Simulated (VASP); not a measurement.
Input of a VASP 6.6.1 run:

The input INCAR:

```
SYSTEM = PaSi2
ALGO = Normal
EDIFF = 1E-6
ENCUT = 520
GGA = PE
ISIF = 2
ISMEAR = 0
ISPIN = 2
LASPH = .TRUE.
LCHARG = .TRUE.
LELF = .TRUE.
LMAXMIX = 6
LORBIT = 11
LREAL = .FALSE.
LVHAR = .TRUE.
LWAVE = .FALSE.
MAGMOM = 2 0 0
NBANDS = 22
NELM = 150
PREC = Accurate
SIGMA = 0.05
```

Contents of KPOINTS:

```
k-points
0
G
  6 6 4
  0 0 0
```

File POSCAR:

```
PaSi2
1.0
    4.1902991039      0.0000000000      0.0000000000
   -2.0951495520      3.6289054735      0.0000000000
    0.0000000000      0.0000000000      4.5370969034
Pa Si
1 2
Direct
    0.0000000000      0.0000000000      0.0000000000
    0.3333333333      0.6666666667      0.5000000000
    0.6666666667      0.3333333333      0.5000000000
```

Potentials or basis: VASP PAW PBE potentials, release 64 (Pa, Si).

The run is started by

```sh
$ cat potpaw_PBE.64/Pa/POTCAR potpaw_PBE.64/Si/POTCAR > POTCAR
$ mpirun -np 1 vasp_std > vasp.out
```

Task: Estimate the net moment.

Result: 0.76 μB per cell.

Task: Predict the pressure.

Result: -16.3 GPa.

Task: What does it give for the site moments?

Result: Pa +0.59; Si +0.00 μB.

Stress tensor (GPa, compression positive):
```
-13.23   0.00   0.00
  0.00 -13.23   0.00
  0.00   0.00 -22.44
```

Caveat: the stress differs along the axes, from -22 to -13 GPa.

The PBE single point behind this (3 atoms in its input) needed 32 s of wall time on one MPI rank of Intel Xeon 6975P-C (Granite Rapids). The host was shared, so the time is rough.
